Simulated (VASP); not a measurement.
Set up this calculation in VASP 6.6.1, as the native input.

| Quantity | Value |
| --- | --- |
| Task | single point |
| Functional | LDA |
| Potentials or basis | VASP PAW LDA potentials, release 64 (Rb_sv) |
| Cutoff | 500 eV |
| k mesh | 5 × 5 × 3 |
| Occupations | fermi-dirac, width 0.05 eV |
| Spin | no spin polarisation |
| Dipole correction | no |
| Further INCAR settings | ALGO = Normal; EDIFF = 1e-06; NBANDS = 16 |

The structure of Rb lies in POSCAR:

```
Rb
1.0
    5.0882069800      0.0000000000      0.0000000000
   -2.5441034900      4.4065165000      0.0000000000
    0.0000000000      0.0000000000      8.4420579800
Rb
2
Direct
    0.3333333333      0.6666666667      0.2500000000
    0.6666666667      0.3333333333      0.7500000000
```

This isn't the form of Rb at room conditions, which is bcc.

These files were run (other wordings do the same):

INCAR

```
SYSTEM = Rb
PREC     = Accurate       ! precision mode
ENCUT    = 500            ! plane-wave cutoff, eV
EDIFF    = 1E-6           ! SCF threshold, eV
ISMEAR   = -1             ! smearing method
SIGMA    = 0.05           ! smearing width, eV
LREAL    = .False.        ! projectors in reciprocal space
LASPH    = .True.         ! aspherical terms in the spheres
NELM     = 120            ! most SCF steps
ALGO     = Normal         ! electronic algorithm
ISIF     = 2              ! what is computed and relaxed
LWAVE    = .False.        ! write WAVECAR
LCHARG   = .False.        ! write CHGCAR
GGA      = CA             ! functional
NBANDS   = 16             ! bands
GGA_COMPAT= .False.
```

KPOINTS

```
Automatic mesh
0
Gamma
  5 5 3
  0 0 0
```

Potentials or basis: VASP PAW LDA potentials, release 64 (Rb_sv).

Command:

```console
$ cat potpaw_LDA.64/Rb_sv/POTCAR > POTCAR
$ mpirun -np 1 vasp_std > vasp.out
```

It gave:

- Pressure: -0.5 GPa
- Band gap on the k mesh: zero (bands 9 and 10 overlap by 1.36 eV)

Run time: 41 s on 1 thread of Intel(R) Xeon(R) Processor (Emerald Rapids), with other jobs on the host, peak memory 0.23 GiB.
